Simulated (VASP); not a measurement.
# GaGeO4 (P-6m2) in VASP: notebook

GaGeO4 is run at these levels: PBE; tasks: single point, relaxation of cell and atoms.

Program: VASP 6.6.1. These are calculated values, not measurements. Logs are shortened: lines on timing, memory, paths and dates and some standing lists are left out, and cuts for length are marked.

## Step 1: The cell of the first run

It takes space group P-6m2 (No. 187, hexagonal). Conventional cell: a = 2.889 Å, b = 2.889 Å, c = 11.272 Å, α = 90.00°, β = 90.00°, γ = 120.00°. Ga (site symmetry -6m2) has 6 O at 1.99 Å within 2.6 Å. Ge (site symmetry -6m2) has 6 O at 2.03 Å within 2.7 Å. O (site symmetry 3m) has 3 Ga at 1.99 Å and 1 O at 2.16 Å within 2.6 Å. O (site symmetry 3m) has 3 Ge at 2.03 Å and 1 O at 2.32 Å within 2.7 Å.

The cell was generated, and may not be a known phase.

## Step 2: Single point, PBE

INCAR reads:

```
SYSTEM = GaGeO4
  PREC = Accurate
  ENCUT = 520
  EDIFF = 1E-6
  ISMEAR = 0
  SIGMA = 0.1
  LREAL = .False.
  LASPH = .True.
  NELM = 60
  ALGO = Normal
  ISIF = 2
  LWAVE = .False.
  LCHARG = .False.
  GGA = PE
  NBANDS = 34
```

KPOINTS reads:

```
Automatic mesh
0
Gamma
  12 12 4
  0 0 0
```

POSCAR reads:

```
GaGeO4
1.0
    2.8892393165      0.0000000000      0.0000000000
   -1.4446196582      2.5021546457      0.0000000000
    0.0000000000      0.0000000000     11.2724087726
Ga Ge O
1 1 4
Direct
    0.0000000000      0.0000000000      0.5000000000
    0.6666666667      0.3333333333      0.0000000000
    0.6666666667      0.3333333333      0.5957743520
    0.0000000000      0.0000000000      0.8971991363
    0.0000000000      0.0000000000      0.1028008637
    0.6666666667      0.3333333333      0.4042256480
```

Potentials or basis: VASP PAW PBE potentials, release 64 (Ga_d, Ge_d, O).

Launch:

```bash
cat potpaw_PBE.64/Ga_d/POTCAR potpaw_PBE.64/Ge_d/POTCAR potpaw_PBE.64/O/POTCAR > POTCAR
mpirun -np 1 vasp_std > vasp.out
```

OUTCAR:

```text
SYSTEM = GaGeO4
   PREC = Accurate
   ENCUT = 520
   EDIFF = 1E-6
   ISMEAR = 0
   LREAL = .False.
   LASPH = .True.
   NELM = 60
   ISIF = 2
   GGA = PE

 ion  position               nearest neighbor table
   1  0.000  0.000  0.500-   3 1.99   6 1.99   3 1.99   6 1.99   3 1.99   6 1.99
   2  0.667  0.333  0.000-   4 2.03   5 2.03   4 2.03   5 2.03   4 2.03   5 2.03
   3  0.667  0.333  0.596-   1 1.99   1 1.99   1 1.99
   4  0.000  0.000  0.897-   2 2.03   2 2.03   2 2.03
   5  0.000  0.000  0.103-   2 2.03   2 2.03   2 2.03
   6  0.667  0.333  0.404-   1 1.99   1 1.99   1 1.99

  LATTYP: Found a hexagonal cell.
 ALAT       =     2.8892393165
 C/A-ratio  =     3.9015143911

  Lattice vectors:

 A1 = (   2.8892393165,   0.0000000000,   0.0000000000)
 A2 = (  -1.4446196582,   2.5021546457,   0.0000000000)
 A3 = (   0.0000000000,   0.0000000000,  11.2724087726)

Analysis of symmetry for initial positions (statically):
=====================================================================
 Subroutine PRICEL returns:
 Original cell was already a primitive cell.

 Routine SETGRP: Setting up the symmetry group for a
 hexagonal supercell.

 Subroutine GETGRP returns: Found 12 space group operations
 (whereof 12 operations were pure point group operations)
 out of a pool of 24 trial point group operations.

The static configuration has the point symmetry D_3h.

Analysis of symmetry for dynamics (positions and initial velocities):
=====================================================================
 Subroutine PRICEL returns:
 Original cell was already a primitive cell.

 Routine SETGRP: Setting up the symmetry group for a
 hexagonal supercell.

 Subroutine GETGRP returns: Found 12 space group operations
 (whereof 12 operations were pure point group operations)
 out of a pool of 24 trial point group operations.

The dynamic configuration has the point symmetry D_3h.

 Subroutine INISYM returns: Found 12 space group operations
 (whereof 12 operations are pure point group operations),
 and found     1 'primitive' translations

----------------------------------------------------------------------------------------

                                     Primitive cell

  volume of cell :      81.4919

  direct lattice vectors                    reciprocal lattice vectors
     2.889239316  0.000000000  0.000000000     0.346111862  0.199827777  0.000000000
    -1.444619658  2.502154646  0.000000000     0.000000000  0.399655554  0.000000000
     0.000000000  0.000000000 11.272408773     0.000000000  0.000000000  0.088712184

  length of vectors
     2.889239316  2.889239316 11.272408773     0.399655554  0.399655554  0.088712184

  position of ions in fractional coordinates (direct lattice)
     0.000000000  0.000000000  0.500000000
     0.666666667  0.333333333  0.000000000
     0.666666667  0.333333333  0.595774352
     0.000000000  0.000000000  0.897199136
     0.000000000  0.000000000  0.102800864
     0.666666667  0.333333333  0.404225648

  ion indices of the primitive-cell ions
   primitive index   ion index
                 1           1
                 2           2
                 3           3
                 4           4
                 5           5
                 6           6

----------------------------------------------------------------------------------------

 KPOINTS: Automatic mesh

Automatic generation of k-mesh.
 Grid dimensions read from file:
 generate k-points for:   12   12    4

 Generating k-lattice:

  Cartesian coordinates                     Fractional coordinates (reciprocal lattice)
     0.028842655  0.016652315  0.000000000     0.083333333 -0.000000000  0.000000000
     0.000000000  0.033304629  0.000000000     0.000000000  0.083333333  0.000000000
     0.000000000  0.000000000  0.022178046     0.000000000  0.000000000  0.250000000

  Length of vectors
     0.033304629  0.033304629  0.022178046

  Shift w.r.t. Gamma in fractional coordinates (k-lattice)
     0.000000000  0.000000000  0.000000000

 Subroutine IBZKPT returns following result:
 ===========================================

 Found     57 irreducible k-points:

 Following reciprocal coordinates:
            Coordinates               Weight
  0.000000  0.000000  0.000000      1.000000
  0.083333 -0.000000  0.000000      6.000000
  0.166667  0.000000  0.000000      6.000000
  0.250000 -0.000000  0.000000      6.000000
  0.333333  0.000000  0.000000      6.000000
  0.416667  0.000000  0.000000      6.000000
[... 16 lines left out ...]
  0.250000 -0.000000  0.250000     12.000000
  0.333333  0.000000  0.250000     12.000000
 [... further k-points ...]
   k-points           NKPTS =     57   k-points in BZ     NKDIM =     57   number of bands    NBANDS=     34
   number of dos      NEDOS =    301   number of ions     NIONS =      6
   total plane-waves  NPLWV =  48384
   dimension x,y,z NGX =    24 NGY =   24 NGZ =   84
   dimension x,y,z NGXF=    48 NGYF=   48 NGZF=  168
   ions per type =               1   1   4
   NGX,Y,Z   is equivalent  to a cutoff of  13.81, 13.81, 12.39 a.u.
   NGXF,Y,Z  is equivalent  to a cutoff of  27.62, 27.62, 24.78 a.u.
 SYSTEM =  GaGeO4
   PREC   = accura    normal or accurate (medium, high low for compatibility)
   ISTART =      0    job   : 0-new  1-cont  2-samecut
   ICHARG =      2    charge: 1-file 2-atom 10-const
   ISPIN  =      1    spin polarized calculation?
   LNONCOLLINEAR =      F non collinear calculations
   LSORBIT =      F    spin-orbit coupling
   LASPH  =      T    aspherical Exc in radial PAW
   ENCUT  =  520.0 eV  38.22 Ry    6.18 a.u.   5.37  5.37 20.96*2*pi/ulx,y,z
   NELM   =     60;   NELMIN=  2; NELMDL= -5     # of ELM steps
   EDIFF  = 0.1E-05   stopping-criterion for ELM
   LREAL  =      F    real-space projection
   EDIFFG = 0.1E-04   stopping-criterion for IOM
   NSW    =      0    number of steps for IOM
   IBRION =     -1    ionic relax: 0-MD 1-quasi-New 2-CG
   NFREE  =      0    steps in history (QN), initial steepest desc. (CG)
   ISIF   =      2    stress and relaxation
   ISYM   =      2    0-nonsym 1-usesym 2-fastsym
   POTIM  = 0.5000    time-step for ionic-motion
   TEBEG  =    0.0;   TEEND  =   0.0 temperature during run
   PSTRESS=    0.0 pullay stress
   NELECT =      51.0000    total number of electrons
   NUPDOWN=      -1.0000    fix difference up-down
   EMIN   =  10.00;   EMAX   =-10.00  energy-range for DOS
   EFERMI =   0.00;   METHOD = LEGACY
   ISMEAR =     0;   SIGMA  =   0.10  broadening in eV -4-tet -1-fermi 0-gaus
   EFERMI_NEDOS =   21; number of points for ismear=-14 and -15
   IALGO  =     38    algorithm
   IMIX   =      4    mixing-type and parameters
     AMIX     =   0.40;   BMIX     =  1.00
     AMIX_MAG =   1.60;   BMIX_MAG =  1.00
  volume/ion in A,a.u.               =      13.58        91.66
  Fermi-wavevector in a.u.,A,eV,Ry     =   1.400318  2.646218 26.679546  1.960891
  Thomas-Fermi vector in A             =   2.523291
   LORBIT       =      0    0 simple, 1 ext, 2 COOP (PROOUT), +10 PAW based schemes
   GGA     = PE    functional components
   LHFCALC =     F    Hartree Fock is set to
   AEXX    =    0.0000 exact exchange contribution
   IVDW    =     0    specifies the selected vdW correction
   LEPSILON=     F    determine dielectric tensor
   LRPA    =     F    only Hartree local field effects (RPA)
 non-spin polarized calculation
 Gauss-broadening in eV      SIGMA  =   0.10
  energy-cutoff  :      520.00
  volume of cell :       81.49
 maximum number of plane-waves:      2237
 NGX is ok and might be reduce to    24

 number of electron      50.9999983 magnetization

 Free energy of the ion-electron system (eV)
  ---------------------------------------------------
  ext. energy  EPLUGINS =         0.00000000
  ---------------------------------------------------
  free energy    TOTEN  =       -32.27188080 eV

  energy without entropy =      -32.25353003  energy(sigma->0) =      -32.26270542

 E-fermi :   1.3265     XC(G=0):  -9.5982

 val. band max:        1.3239192192   @ k =   0.2500   0.1667   0.5000
 cond. band min:       1.3330063216   @ k =   0.2500   0.1667   0.2500
 fundamental gap:      0.0090871025
 Fermi energy:         1.3265190769

 k-point     1 :       0.0000    0.0000    0.0000
  band No.  band energies     occupation
      1     -23.8802      2.00000
      2     -23.8802      2.00000
      3     -23.7987      2.00000
      4     -23.7295      2.00000
      5     -23.7295      2.00000
      6     -19.1116      2.00000
[... 26 lines left out ...]
     33      10.8075      0.00000
     34      12.5392      0.00000

 k-point     2 :       0.0833   -0.0000    0.0000
  band No.  band energies     occupation
      1     -23.8877      2.00000
      2     -23.8714      2.00000
      3     -23.7908      2.00000
      4     -23.7417      2.00000
      5     -23.7311      2.00000
      6     -19.0171      2.00000
[... 26 lines left out ...]
     33      10.8649      0.00000
     34      12.6601      0.00000

 k-point     3 :       0.1667    0.0000    0.0000
  band No.  band energies     occupation
      1     -23.9081      2.00000
      2     -23.8473      2.00000
      3     -23.7741      2.00000
      4     -23.7700      2.00000
      5     -23.7355      2.00000
      6     -18.7450      2.00000
[... 26 lines left out ...]
     33      10.9704      0.00000
     34      12.6547      0.00000
[... 704 lines left out ...]
 k-point    23 :       0.2500   -0.0000    0.2500
  band No.  band energies     occupation
      1     -23.9355      2.00000
      2     -23.8168      2.00000
      3     -23.8141      2.00000
      4     -23.7430      2.00000
      5     -23.7414      2.00000
      6     -18.3343      2.00000
[... 26 lines left out ...]
     33      11.1165      0.00000
     34      11.9434      0.00000

 k-point    24 :       0.3333    0.0000    0.2500
  band No.  band energies     occupation
      1     -23.9627      2.00000
      2     -23.8577      2.00000
      3     -23.7807      2.00000
      4     -23.7474      2.00000
      5     -23.7172      2.00000
      6     -17.8651      2.00000
[... 26 lines left out ...]
     33      11.8914      0.00000
     34      12.4488      0.00000

 [... further k-points ...]

------------------------ aborting loop because EDIFF is reached ----------------------------------------

  FORCE on cell =-STRESS in cart. coord.  units (eV):
  Direction    XX          YY          ZZ          XY          YZ          ZX
  --------------------------------------------------------------------------------------
  -------------------------------------------------------------------------------------
  Total        0.3467082      0.3467082      0.2311746      0.0000000      0.0000000      0.0000000
  in kB        6.8164820      6.8164820      4.5450251      0.0000000      0.0000000      0.0000000
  external PRESSURE =       6.0593297 kB  Pullay stress =       0.0000000 kB

 VOLUME and BASIS-vectors are now :
 -----------------------------------------------------------------------------
  energy-cutoff  :      520.00
  volume of cell :       81.49
      direct lattice vectors                 reciprocal lattice vectors
     2.889239316  0.000000000  0.000000000     0.346111862  0.199827777  0.000000000
    -1.444619658  2.502154646  0.000000000     0.000000000  0.399655554  0.000000000
     0.000000000  0.000000000 11.272408773     0.000000000  0.000000000  0.088712184

 POSITION                                       TOTAL-FORCE (eV/Angst)
 -----------------------------------------------------------------------------------
      0.00000      0.00000      5.63620        -0.000000      0.000000      0.000000
      1.44462      0.83405      0.00000         0.000000      0.000000      0.000000
      1.44462      0.83405      6.71581        -0.000000     -0.000000      0.088690
      0.00000      0.00000     10.11360         0.000000      0.000000     -0.058547
      0.00000      0.00000      1.15881         0.000000      0.000000      0.058547
      1.44462      0.83405      4.55660        -0.000000     -0.000000     -0.088690
 -----------------------------------------------------------------------------------
    total drift:                               -0.000001      0.000001      0.000000

  FREE ENERGIE OF THE ION-ELECTRON SYSTEM (eV)
  ---------------------------------------------------
  free  energy   TOTEN  =       -32.2718807977 eV

  energy  without entropy=      -32.2535300335  energy(sigma->0) =      -32.26270542
```

Wall time 3.7 min (1 thread of Intel Xeon Platinum 8488C (Sapphire Rapids), shared host); peak memory 0.3 GiB.

Results:

* Free energy: -32.2719 eV
* Pressure: 0.6 GPa
* Largest force: 0.089 eV/Å
* Band gap on the k mesh: zero (an odd number of electrons rules out a gap without spin polarisation)

Forces on the atoms (eV/Å):
```
Ga   0.000  0.000  0.000
Ge   0.000  0.000  0.000
O    0.000  0.000  0.089
O    0.000  0.000 -0.059
O    0.000  0.000  0.059
O    0.000  0.000 -0.089
```

Stress tensor (GPa, compression positive):
```
0.68 0.00 0.00
0.00 0.68 0.00
0.00 0.00 0.45
```

Levels at points of the mesh, in eV from the Fermi level:
```tsv
k point	band 21	band 22	band 23	band 24	band 25	band 26	band 27	band 28	band 29	band 30
(0.00, 0.00, 0.00)	-1.43	-1.27	-1.27	-0.51	-0.39	-0.39	0.24	2.73	5.58	8.11
(0.50, 0.00, 0.00)	-3.62	-2.65	-1.95	-0.76	-0.69	0.12	2.44	3.89	6.43	7.28
(0.00, 0.00, 0.50)	-1.43	-1.27	-1.27	-0.64	-0.39	-0.39	0.32	2.72	5.60	7.95
(0.50, 0.00, 0.50)	-3.62	-2.65	-1.95	-0.75	-0.69	0.11	2.45	3.90	6.43	7.27
```

Caveat: an odd number of electrons without spin polarisation forces a metal; a magnetic or distorted state may lie lower.

## Step 3: Relaxation of cell and atoms, PBE

This run uses another cell than the first one, of 12.82 Å³/atom.

INCAR reads:

```
PREC = Accurate
ENCUT = 600
EDIFF = 1E-6
ISMEAR = 0
SIGMA = 0.1
LREAL = False
LASPH = True
NELM = 100
ALGO = Normal
ISIF = 3
LWAVE = False
LCHARG = False
GGA = PE
IBRION = 2
NSW = 100
EDIFFG = -0.01
```

KPOINTS reads:

```
regular mesh
0
Gamma
  12 12 4
```

POSCAR reads:

```
GaGeO4
1.0
    2.8896564352      0.0000000000      0.0000000000
   -1.4448282176      2.5025158811      0.0000000000
    0.0000000000      0.0000000000     10.6376556306
Ga Ge O
1 1 4
Direct
    0.0000000000      0.0000000000      0.5000000000
    0.6666666667      0.3333333333      0.0000000000
    0.6666666667      0.3333333333      0.6015127740
    0.0000000000      0.0000000000      0.8911570796
    0.0000000000      0.0000000000      0.1088429204
    0.6666666667      0.3333333333      0.3984872260
```

Potentials or basis: VASP PAW PBE potentials, release 64 (Ga_d, Ge_d, O).

Launch:

```bash
cat potpaw_PBE.64/Ga_d/POTCAR potpaw_PBE.64/Ge_d/POTCAR potpaw_PBE.64/O/POTCAR > POTCAR
mpirun -np 1 vasp_std > vasp.out
```

Wall time 9.6 min (1 thread of Intel Xeon Platinum 8488C (Sapphire Rapids), shared host); peak memory 0.33 GiB.

It converged, with:

- Free energy: -32.2763 eV
- Relaxed volume: 12.86 Å³/atom
- Relaxed cell: a = 2.893 Å, b = 2.893 Å, c = 10.649 Å, α = 90.00°, β = 90.00°, γ = 120.00°
- Space group after relaxing (to 0.1 Å): P-6m2 (No. 187)
- Energy gained by relaxing: 0.1 meV/atom
- Ionic steps: 5
- Pressure after relaxing: 0.0 GPa
- Largest force after relaxing: 0.010 eV/Å
- Band gap on the k mesh: zero (an odd number of electrons rules out a gap without spin polarisation)

Forces in eV/Å, atoms in the order of the input:
```
Ga   0.000  0.000  0.000
Ge   0.000  0.000  0.000
O    0.000  0.000 -0.003
O    0.000  0.000  0.010
O    0.000  0.000 -0.010
O    0.000  0.000  0.003
```

Stress tensor (GPa, compression positive):
```
 0.11  0.00  0.00
 0.00  0.11  0.00
 0.00  0.00 -0.12
```

The path:
```csv
step,energy change (eV),largest force (eV/Å),pressure (GPa),volume (Å³)
1,0.0000,0.0764,0.64,76.93
2,0.0003,0.1087,-0.65,77.50
3,-0.0007,0.0148,-0.12,77.19
4,-0.0007,0.0039,0.17,77.15
5,-0.0007,0.0095,0.03,77.17
```

Final structure:
```
CELL_PARAMETERS angstrom
2.89266 0.00000 0.00000
-1.44633 2.50512 0.00000
0.00000 0.00000 10.64888
ATOMIC_POSITIONS crystal
Ga 0.00000 0.00000 0.50000
Ge 0.66667 0.33333 0.00000
O 0.66667 0.33333 0.60166
O 0.00000 0.00000 0.89104
O 0.00000 0.00000 0.10896
O 0.66667 0.33333 0.39834
```

Levels at points of the mesh, in eV from the Fermi level:
```tsv
k point	band 23	band 24	band 25	band 26	band 27	band 28
(0.00, 0.00, 0.00)	-1.25	-0.44	-0.38	-0.38	0.18	2.74
(0.50, 0.00, 0.00)	-2.01	-0.83	-0.69	0.11	2.36	3.83
(0.00, 0.00, 0.50)	-1.25	-0.70	-0.38	-0.38	0.33	2.72
(0.50, 0.00, 0.50)	-2.01	-0.82	-0.69	0.09	2.37	3.84
```

Caveat: an odd number of electrons without spin polarisation forces a metal; a magnetic or distorted state may lie lower.
